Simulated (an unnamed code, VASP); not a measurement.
CaBr in VASP and in the unnamed code

```xyz
2
Lattice="3.9170 0.0000 0.0000 -1.9585 3.3922 0.0000 0.0000 0.0000 4.3410" Properties=species:S:1:pos:R:3 pbc="T T T"
Ca    0.0000    0.0000    0.0000
Br    0.0000    2.2615    2.1705
```

Alike in both runs: task single point; functional PBEsol; k mesh 15 × 15 × 12; occupations gaussian, width 0.15 eV; no spin polarisation.

|  | VASP | unnamed code |
| --- | --- | --- |
| version | VASP 6.6.1 | unnamed code |
| potentials or method | VASP PAW PBE potentials, release 64 (Ca_sv, Br) | scalar-relativistic, plane waves, PAW |
| plane-wave cutoff (eV) | 520 | 420 |
| valence electrons in the cell | 17 | 17 |

```tsv
	VASP	unnamed code	unnamed code less VASP
gap on the k mesh at the Fermi level (eV)	none	none	-
pressure (GPa)	-1.5	-1.6	-0.06
traceless stress, the component that is largest in VASP (GPa)	0.13	0.12	-0.017
```

VASP's potentials were made for PBE, not for PBEsol. A gap of «none» marks a metal or a gap that the smearing closes.
